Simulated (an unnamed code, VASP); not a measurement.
KGeCl: VASP beside the unnamed code

```
K Ge Cl
1.0
     4.82506    0.00000    0.00000
     0.00000    4.82506    0.00000
     0.00000    0.00000    8.60607
K Ge Cl
2 2 2
Direct
  0.25000 0.25000 0.61800
  0.75000 0.75000 0.38200
  0.25000 0.25000 0.21700
  0.75000 0.75000 0.78300
  0.75000 0.25000 0.00000
  0.25000 0.75000 0.00000
```

Alike in both runs: task single point; functional PBE; k mesh 7 × 7 × 4; no spin polarisation.

```csv
,VASP,unnamed code
version,VASP 6.6.1,unnamed code
potentials or method,"VASP PAW PBE potentials, release 64 (K_sv, Ge_d, Cl), cutoff 500 eV",PAW plane waves
occupations,"fermi-dirac, width 0.1 eV",fermi-dirac
valence electrons in the cell,60,60
```

|  | VASP | unnamed code | unnamed code less VASP |
| --- | --- | --- | --- |
| pressure (GPa) | -1.2 | -1.2 | +0.03 |
| traceless stress, the component that is largest in VASP (GPa) | -1.84 | -1.85 | -0.007 |
| rms of the force components (eV/Å) | 0.345 | 0.345 | -0.0007 |

Atom by atom the forces differ by 0.001 eV/Å (rms over components).
